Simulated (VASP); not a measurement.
Wanted: the native input for a VASP 6.6.1 run.

| Quantity | Value |
| --- | --- |
| Task | relaxation of the atoms |
| Functional | PBEsol |
| Potentials or basis | VASP PAW PBE potentials, release 64 (Ga_d, In_d, P) |
| Cutoff | 520 eV |
| k mesh | 2 × 2 × 2 |
| Occupations | gaussian, width 0.02 eV |
| Spin | collinear spin |
| Starting moments | [1.0, 0.0, 0.0, 0.0, 0.0, 0.0, 0.0, 0.0, 0.0, 0.0, 0.0] μB |
| Dipole correction | no |
| Further INCAR settings | ALGO = Normal; EDIFF = 1e-06; IBRION = 2; EDIFFG = -0.02; NSW = 80 |

The structure of In4GaP6 (a cell with a defect) lies in POSCAR:

```
In4GaP6
1.0
    0.0000000000      0.0000000000      6.8109863045
    0.0000000000      7.1857340302      0.0000000000
   -6.2230282150     -3.5928670151      0.0000000000
Ga In P
1 4 6
Direct
    0.5002244460      0.3333333333      0.3333333333
    0.5002244460      0.6666666667      1.0000000000
    0.0002244460      0.6666666667      0.6666666667
    0.0002244460      0.3333333333      1.0000000000
    0.0002244460      1.0000000000      0.3333333333
    0.8747765540      0.3333333333      0.3333333333
    0.8747765540      1.0000000000      0.6666666667
    0.8747765540      0.6666666667      1.0000000000
    0.3747765540      0.6666666667      0.6666666667
    0.3747765540      0.3333333333      1.0000000000
    0.3747765540      1.0000000000      0.3333333333
```

This cell differs from its parent crystal: atoms taken out.

These files were run (other wordings do the same):

INCAR

```
PREC = Accurate
ENCUT = 520
EDIFF = 1E-6
ISMEAR = 0
SIGMA = 0.02
LREAL = False
LASPH = True
NELM = 150
ALGO = Normal
ISIF = 2
LWAVE = False
LCHARG = False
ISPIN = 2
MAGMOM = 1 0 0 0 0 0 0 0 0 0 0
LORBIT = 11
GGA = PS
IBRION = 2
NSW = 80
EDIFFG = -0.02
KPAR = 2
```

KPOINTS

```
Automatic mesh
0
Gamma
  2 2 2
```

Potentials or basis: VASP PAW PBE potentials, release 64 (Ga_d, In_d, P).

The run is started by

```console
$ cat potpaw_PBE.64/Ga_d/POTCAR potpaw_PBE.64/In_d/POTCAR potpaw_PBE.64/P/POTCAR > POTCAR
$ mpirun -np 4 vasp_std > vasp.out
```

It gave:

```json
{
  "Energy gained by relaxing": "35.2 meV/atom",
  "Ionic steps": "28",
  "Pressure after relaxing": "-2.6 GPa",
  "Largest force after relaxing": "0.011 eV/Å",
  "Net moment": "0.75 μB per cell",
  "Site moments": "Ga +0.00; In +0.01, +0.00 (each value once); P -0.00, +0.04, +0.00, +0.10 (each value once) μB",
  "Valence electrons inside the program's atomic spheres": "Ga 11.70; In 11.47, 11.46 (each value once); P 2.48, 2.45, 2.43 (each value once)"
}
```

Caveat: the k points lie up to 0.50 Å⁻¹ apart; the cell differs from its parent crystal (atoms taken out); a moment this small can come from the mesh or the smearing; the PAW data sets were made with another functional, which shifts forces and pressure a little; spin-orbit coupling is left out, which moves the levels of the heavy elements.

Run time: 38 min on 4 MPI ranks on Intel(R) Xeon(R) Platinum 8259CL CPU @ 2.50GHz (Skylake/Cascade Lake), on a shared host, peak memory 0.4 GiB a rank.
